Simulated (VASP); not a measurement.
Wanted: the native input for a VASP 6.6.1 run.

```yaml
Task: single point
Functional: PBEsol
Potentials_or_basis: VASP PAW PBE potentials, release 64 (Ir)
Cutoff: 500 eV
k_mesh: 18 × 18 × 18
Occupations: fermi-dirac, width 0.05 eV
Spin: no spin polarisation
Dipole_correction: no
Further_INCAR_settings: ALGO = Normal; EDIFF = 1e-06; NBANDS = 10
```

The structure of Ir lies in POSCAR:

```
Ir
1.0
    0.0000000000      1.9580940000      1.9197000000
    1.9580940000      0.0000000000      1.9197000000
    1.9580940000      1.9580940000      0.0000000000
Ir
1
Direct
    0.0000000000      0.0000000000      0.0000000000
```

This cell differs from its parent crystal: equal xx and yy strain of +2 %.

These files were run (other wordings do the same):

INCAR

```
SYSTEM = Ir
  ALGO = Normal
  EDIFF = 1E-6
  ENCUT = 500
  GGA = PS
  GGA_COMPAT = .FALSE.
  ISIF = 2
  ISMEAR = -1
  LASPH = .TRUE.
  LCHARG = .FALSE.
  LREAL = .FALSE.
  LWAVE = .FALSE.
  NBANDS = 10
  NELM = 120
  PREC = Accurate
  SIGMA = 0.05
```

KPOINTS

```
k-points
0
G
  18 18 18
  0 0 0
```

Potentials or basis: VASP PAW PBE potentials, release 64 (Ir).

The run is started by

```bash
$ cat potpaw_PBE.64/Ir/POTCAR > POTCAR
$ mpirun -np 1 vasp_std > vasp.out
```

Results of the run:

```
Pressure               : -15.3 GPa
Band gap on the k mesh : zero (an odd number of electrons rules out a gap without spin polarisation)
```

Caveat: the cell differs from its parent crystal (equal xx and yy strain of +2 %); the stress differs along the axes, from -18 to -11 GPa; the PAW data sets were made with another functional, which shifts forces and pressure a little; spin-orbit coupling is left out, which moves the levels of the heavy elements.

Run time: 47 s on 1 thread of Intel Xeon 8481C (shared host), peak memory 0.18 GiB.
